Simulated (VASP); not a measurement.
# H3C4S4N in VASP: a series of runs, part 2 of 2

VASP 6.6.1. The steps go on from the part before.

## 3. Single point, r2SCAN+D3(BJ)

File POSCAR:

```
H3C4S4N
1.0
    9.1850580000      0.0000000000      0.0000000000
    0.0000000000      9.1850580000      0.0000000000
    0.0000000000      0.0000000000      9.1850580000
C N H S
12 3 9 12
Direct
    0.0866407158      0.5123103197      0.8253513478
    0.1256061747      0.3672486336      0.8671366038
    0.4347169065      1.0315884777      0.6829026012
    0.3549895929      0.8985027639      0.7097505536
    0.7330057143      0.2287410706      0.8962599910
    0.6275953837      0.2109404208      1.0112946483
    0.8485520723      0.7228370251      0.2072823057
    0.3883916683      0.5087937387      0.3497963758
    0.1881642990      0.8618345143      0.2782018361
    0.8608655492      0.8345837337      0.7245463230
    0.4929745680      0.5161099690      0.8380349912
    0.8710451257      0.2208151544      0.3635687439
    0.1354917955      0.2493724046      0.9024657220
    0.3103954270      0.7873875157      0.7462554945
    0.5385594734      0.1972986997      1.1012233129
   -0.0052694278      0.5432518771      0.8927760717
    0.1705269580      0.5933332158      0.8367502960
    0.0583774212      0.5225552196      0.7135393157
    0.3865081745      1.1208312457      0.7478668072
    0.5413792706      0.9918826860      0.7170994456
    0.4254627461      1.0611691293      0.5719179999
    0.7199192428      0.3389635645      0.8509254923
    0.8333208130      0.2337056554      0.9399722898
    0.7305234218      0.1482189878      0.8159121042
    0.7481063266      0.8545727202      0.1836134296
    0.9166191438      0.5623372220      0.2286975216
    0.2585612415      0.4037644618      0.3434817722
    0.5179063649      0.6181670274      0.3554686318
    0.1228190394      0.8644039047      0.4362084594
    0.2521051037      0.8511758989      0.1139459326
    0.9897596727      0.9179582753      0.7934299381
    0.7280193549      0.7568596736      0.6530824302
    0.5303831505      0.5956413122      0.9841962892
    0.4579502927      0.4118101377      0.7109154890
    0.9731783947      0.1909623216      0.2287628450
    0.7627714490      0.2439505553      0.4865728665
```

File INCAR.step1:

```
SYSTEM = H3C4S4N
PREC     = Accurate       ! precision mode
ENCUT    = 1080           ! plane-wave cutoff, eV
ISMEAR   = -1             ! smearing method
SIGMA    = 0.02           ! smearing width, eV
LREAL    = Auto         
LASPH    = .TRUE.         ! aspherical terms in the spheres
NELM     = 120            ! most SCF steps
NBANDS   = 96             ! bands
GGA      = PE             ! functional
ALGO     = Normal         ! electronic algorithm
EDIFF    = 1E-5           ! SCF threshold, eV
LWAVE    = .TRUE.         ! write WAVECAR
LCHARG   = .FALSE.        ! write CHGCAR
GGA_COMPAT= .FALSE.
```

File INCAR.step2:

```
SYSTEM = H3C4S4N
PREC     = Accurate       ! precision mode
ENCUT    = 1080           ! plane-wave cutoff, eV
EDIFF    = 1E-6           ! SCF threshold, eV
ISMEAR   = -1             ! smearing method
SIGMA    = 0.02           ! smearing width, eV
LREAL    = Auto         
LASPH    = .TRUE.         ! aspherical terms in the spheres
NELM     = 120            ! most SCF steps
ALGO     = Normal         ! electronic algorithm
ISIF     = 2              ! what is computed and relaxed
LWAVE    = .FALSE.        ! write WAVECAR
LCHARG   = .TRUE.         ! write CHGCAR
METAGGA  = R2SCAN         ! meta-GGA
LMIXTAU  = .TRUE.       
IVDW     = 12             ! dispersion correction
VDW_S6   = 1.0          
VDW_S8   = 0.78981345   
VDW_A1   = 0.49484001   
VDW_A2   = 5.73083694   
LELF     = .TRUE.         ! ELF
LVHAR    = .TRUE.       
NBANDS   = 96             ! bands
ISTART   = 1            
GGA_COMPAT= .FALSE.
```

File KPOINTS:

```
regular mesh
0
G
  1 1 1
  0 0 0
```

Potentials or basis: VASP PAW PBE potentials, release 64 (C_h, N_h, H_h, S).

On the command line:

```
cat potpaw_PBE.64/C_h/POTCAR potpaw_PBE.64/N_h/POTCAR potpaw_PBE.64/H_h/POTCAR potpaw_PBE.64/S/POTCAR > POTCAR
cp INCAR.step1 INCAR
mpirun -np 1 vasp_gam > vasp.out
cp INCAR.step2 INCAR
mpirun -np 1 vasp_gam > vasp.out
```

OUTCAR:

```text
SYSTEM = H3C4S4N
   PREC = Accurate
   ENCUT = 1080
   EDIFF = 1E-6
   ISMEAR = -1
   LREAL = Auto
   LASPH = .TRUE.
   NELM = 120
   ISIF = 2
   METAGGA = R2SCAN
   IVDW = 12
   ISTART = 1
 IVDW          = 12

 ion  position               nearest neighbor table
   1  0.087  0.512  0.825-  18 1.06  17 1.08  16 1.08   2 1.43
   2  0.126  0.367  0.867-  13 1.13   1 1.43
   3  0.435  0.032  0.683-  21 1.06  20 1.09  19 1.11   4 1.45
   4  0.355  0.899  0.710-  14 1.15   3 1.45
   5  0.733  0.229  0.896-  23 1.01  24 1.05  22 1.10   6 1.44
   6  0.628  0.211  0.011-  15 1.17   5 1.44
   7  0.849  0.723  0.207-  25 1.54  26 1.61
   8  0.388  0.509  0.350-  27 1.53  28 1.56
   9  0.188  0.862  0.278-  29 1.57  30 1.62
  10  0.861  0.835  0.725-  31 1.55  32 1.56
  11  0.493  0.516  0.838-  34 1.54  33 1.57
  12  0.871  0.221  0.364-  36 1.52  35 1.58
  13  0.135  0.249  0.902-   2 1.13
  14  0.310  0.787  0.746-   4 1.15
  15  0.539  0.197  0.101-   6 1.17
  16  0.995  0.543  0.893-   1 1.08
  17  0.171  0.593  0.837-   1 1.08
[... 17 lines left out ...]
  35  0.973  0.191  0.229-  12 1.58
  36  0.763  0.244  0.487-  12 1.52

  LATTYP: Found a simple cubic cell.
 ALAT       =     9.1850580000

  Lattice vectors:

 A1 = (   9.1850580000,   0.0000000000,   0.0000000000)
 A2 = (   0.0000000000,   9.1850580000,   0.0000000000)
 A3 = (   0.0000000000,   0.0000000000,   9.1850580000)

Analysis of symmetry for initial positions (statically):
=====================================================================
 Subroutine PRICEL returns:
 Original cell was already a primitive cell.

 Routine SETGRP: Setting up the symmetry group for a
 simple cubic supercell.

[... 180 lines left out ...]
   IMIX   =      4    mixing-type and parameters
     AMIX     =   0.40;   BMIX     =  1.00
     AMIX_MAG =   1.60;   BMIX_MAG =  1.00
  volume/ion in A,a.u.               =      21.53       145.26
  Fermi-wavevector in a.u.,A,eV,Ry     =   0.934216  1.765411 11.874603  0.872759
  Thomas-Fermi vector in A             =   2.060997
   LORBIT       =      0    0 simple, 1 ext, 2 COOP (PROOUT), +10 PAW based schemes
   METAGGA = R2SCAN    functional components
   LHFCALC =     F    Hartree Fock is set to
   AEXX    =    0.0000 exact exchange contribution
   IVDW    =    12    specifies the selected vdW correction
   LEPSILON=     F    determine dielectric tensor
   LRPA    =     F    only Hartree local field effects (RPA)
 non-spin polarized calculation
  energy-cutoff  :     1080.00
  volume of cell :      774.90
 maximum number of plane-waves:     31263
 NGX is ok and might be reduce to    98
   NGX = 49   NGY = 49   NGZ = 49

 number of electron     143.9999999 magnetization

 Free energy of the ion-electron system (eV)
  ---------------------------------------------------
  ext. energy  EPLUGINS =         0.00000000
  ---------------------------------------------------
  free energy    TOTEN  =      -268.03383516 eV

  energy without entropy =     -268.03383516  energy(sigma->0) =     -268.03383516

 E-fermi :  -1.3610     XC(G=0):  -7.1228

 val. band max:       -1.8721742267   @ k =   0.0000   0.0000   0.0000
 cond. band min:       1.6597410070   @ k =   0.0000   0.0000   0.0000
 fundamental gap:      3.5319152338
 Fermi energy:        -1.3609539476

 k-point     1 :       0.0000    0.0000    0.0000
  band No.  band energies     occupation
      1     -19.4474      2.00000
      2     -19.4227      2.00000
      3     -18.9320      2.00000
      4     -17.8403      2.00000
      5     -17.8195      2.00000
      6     -17.6788      2.00000
[... 76 lines left out ...]
     83       2.3323      0.00000
     84       2.3771      0.00000
 [bands above 84 left out]

------------------------ aborting loop because EDIFF is reached ----------------------------------------

 Edisp (eV)   -1.67908

 E8    (eV) :    -0.3900

  FORCE on cell =-STRESS in cart. coord.  units (eV):
  Direction    XX          YY          ZZ          XY          YZ          ZX
  --------------------------------------------------------------------------------------
  -------------------------------------------------------------------------------------
  Total       1.89382     0.01346    -5.67453     2.31102    -0.87210     5.31276
  in kB       3.91564     0.02783   -11.73261     4.77824    -1.80314    10.98462
  external pressure =       -2.60 kB  Pullay stress =        0.00 kB

 VOLUME and BASIS-vectors are now :
 -----------------------------------------------------------------------------
  energy-cutoff  :     1080.00
  volume of cell :      774.90
      direct lattice vectors                 reciprocal lattice vectors
     9.185058000  0.000000000  0.000000000     0.108872475  0.000000000  0.000000000
     0.000000000  9.185058000  0.000000000     0.000000000  0.108872475  0.000000000
     0.000000000  0.000000000  9.185058000     0.000000000  0.000000000  0.108872475

 POSITION                                       TOTAL-FORCE (eV/Angst)
 -----------------------------------------------------------------------------------
      0.79580      4.70560      7.58090         0.026234      0.375353      0.558733
      1.15370      3.37320      7.96470        -0.509702      2.060266     -0.807562
      3.99290      0.29014      6.27250        -0.889664     -0.639917      1.195834
      3.26060      8.25280      6.51910         0.080596      0.185527      0.206353
      6.73270      2.10100      8.23220        -2.419937      1.944003      0.088252
      5.76450      1.93750      0.10374        -1.572369     -0.452859      1.106106
[... 28 lines left out ...]
      8.93870      1.75400      2.10120        -0.671519      0.252396      1.061507
      7.00610      2.24070      4.46920        -0.777173      0.280332      1.092663
 -----------------------------------------------------------------------------------
    total drift:                               -0.001578     -0.012244     -0.010951

  FREE ENERGIE OF THE ION-ELECTRON SYSTEM (eV)
  ---------------------------------------------------
  free  energy   TOTEN  =      -269.7129169846 eV

  energy  without entropy=     -269.7129169846  energy(sigma->0) =     -269.71291698
```

It took 40 min on 1 thread of AMD EPYC 7R43 (Zen 3), shared host; peak memory 2 GiB.

What came out:

| Item | Value |
| --- | --- |
| Free energy | -269.7129 eV |
| Pressure | -0.3 GPa |
| Largest force | 3.694 eV/Å |
| Band gap on the k mesh | 3.53 eV |
| Dispersion energy per atom | -0.047 eV |

Forces on the atoms (eV/Å):
```
C    0.026  0.375  0.559
C   -0.510  2.060 -0.808
C   -0.890 -0.640  1.196
C    0.081  0.186  0.206
C   -2.420  1.944  0.088
C   -1.572 -0.453  1.106
C    0.281 -3.051  0.211
C    0.598  0.641  0.091
C    0.583 -0.332 -1.816
C   -0.286  0.151 -0.107
C    0.290 -0.052  1.547
C    1.355 -0.663 -2.207
N    0.500 -2.467  0.693
N   -0.363 -0.373 -0.054
N    1.373  0.164 -1.195
H   -0.221  0.218  0.057
H    0.562  0.109  0.452
H   -0.452 -0.362 -0.966
H    0.524 -0.420  0.056
H    0.383  1.035 -0.202
H    0.353  0.217 -1.144
H   -0.233 -0.424 -0.231
H    3.374 -0.256  1.482
H   -0.253 -1.075 -1.112
S    0.220  0.671 -0.011
S   -0.525  2.538 -0.276
S   -0.249 -0.300 -0.060
S   -0.307 -0.417  0.009
S    0.565  0.070 -1.280
S   -1.098  0.290  3.023
S   -0.189 -0.100  0.105
S    0.341 -0.054  0.079
S   -0.209 -0.148 -1.108
S   -0.183  0.384 -0.539
S   -0.672  0.252  1.062
S   -0.777  0.280  1.093
```

Levels at points of the mesh, in eV from the valence-band top:
| k point | band 68 | band 69 | band 70 | band 71 | band 72 | band 73 | band 74 | band 75 | band 76 | band 77 |
| --- | --- | --- | --- | --- | --- | --- | --- | --- | --- | --- |
| (0.00, 0.00, 0.00) | -0.27 | -0.19 | -0.13 | -0.06 | 0.00 | 3.53 | 3.55 | 3.63 | 3.70 | 3.77 |

Caveat: the k points lie up to 0.68 Å⁻¹ apart; the PAW data sets were made with another functional, which shifts forces and pressure a little.
